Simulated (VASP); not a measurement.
Set up this calculation in VASP 6.6.1, as the native input.

* Task: relaxation of cell and atoms
* Functional: LDA
* Potentials or basis: VASP PAW LDA potentials, release 64 (Sn_d, Ti_sv)
* Cutoff: 500 eV
* k mesh: 6 × 6 × 6
* Occupations: fermi-dirac, width 0.05 eV
* Spin: no spin polarisation
* Dipole correction: no
* Further INCAR settings: ALGO = Normal; EDIFF = 1e-07; IBRION = 2; EDIFFG = -0.03; NSW = 80; ISIF = 3

The structure of Ti3Sn lies in POSCAR:

```
Ti3Sn
1.0
    4.0675869013      0.0000000000      0.0000000000
    0.0000000000      4.0675869013      0.0000000000
    0.0000000000      0.0000000000      4.0675869013
Sn Ti
1 3
Direct
    0.0000000000      0.0000000000      0.0000000000
    0.0000000000      0.5000000000      0.5000000000
    0.5000000000      0.0000000000      0.5000000000
    0.5000000000      0.5000000000      0.0000000000
```

One way to write it, as run:

INCAR

```
PREC = Accurate ; ENCUT = 500
EDIFF = 1E-7 ; ISMEAR = -1
SIGMA = 0.05 ; LREAL = F
LASPH = T ; NELM = 120
ALGO = Normal ; ISIF = 3
LWAVE = F ; LCHARG = F
IBRION = 2 ; NSW = 80
EDIFFG = -0.03 ; GGA_COMPAT = F
NELMIN = 4
```

KPOINTS

```
regular mesh
0
Gamma
  6 6 6
```

Potentials or basis: VASP PAW LDA potentials, release 64 (Sn_d, Ti_sv).

Run with:

```console
$ cat potpaw_LDA.64/Sn_d/POTCAR potpaw_LDA.64/Ti_sv/POTCAR > POTCAR
$ mpirun -np 1 vasp_std > vasp.out
```

Results of the run:

```json
{
 "Pressure after relaxing": "0.0 GPa",
 "Band gap on the k mesh": "zero (bands 25 and 26 overlap by 0.76 eV)"
}
```

Caveat: the relaxation stopped at its first step, so nothing moved; spin-orbit coupling is left out, which moves the levels of the heavy elements.

Run time: 28 s on 1 thread of Intel Xeon 8481C (shared host), peak memory 0.16 GiB.
